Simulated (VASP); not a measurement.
Crystal: NdMo.

```xyz
2
Lattice="3.6053 0.0000 0.0000 0.0000 3.6053 0.0000 0.0000 0.0000 3.5277" Properties=species:S:1:pos:R:3 pbc="T T T"
Nd    0.0000    0.0000    0.0000
Mo    1.8026    1.8026    1.7639
```

The cell was generated, and may not be a known phase.

Base run:

- Program: VASP 6.6.1
- Functional: PBE
- Potentials or basis: VASP PAW PBE potentials, release 64 (Nd, Mo_sv)
- Cutoff: 600 eV
- k mesh: 5 × 5 × 7
- Occupations: gaussian, width 0.2 eV
- Spin: no spin polarisation

Its results: band gap on the k mesh zero (bands 14 and 15 overlap by 0.22 eV); pressure -10.4 GPa.

The run is repeated on the same cell with these changes: potentials or basis from VASP PAW PBE potentials, release 64 (Nd, Mo_sv) to VASP PAW PBE potentials, release 64 (Nd_3, Mo_sv), 4f in core; cutoff from 600 eV to 500 eV; further incar settings from ALGO = Normal; EDIFF = 1e-06; NBANDS = 21 to ALGO = Normal; EDIFF = 1e-06; NBANDS = 20; valence electrons from 28 to 25. What comes out?

Band gap on the k mesh zero (an odd number of electrons rules out a gap without spin polarisation); pressure 0.0 GPa.

Caveats: spin-orbit coupling is left out, which moves the levels of the heavy elements; the cell stands under tension (at least some runs); semilocal functionals describe open f shells poorly, which spoils levels, moments and volumes (at least some runs); the 4f electrons are frozen in the core, so they carry no moment and show no levels (at least some runs).

Cost: of two timed runs behind this (PBE single point; inputs of 2 atoms), the shorter took 17 s of wall time and the longer 51 s, on one MPI rank of Intel Xeon (Emerald Rapids) or Intel Xeon Platinum 8488C (Sapphire Rapids). Launch command: `mpirun -np 1 vasp_std > vasp.out`. The hosts were shared with other jobs.
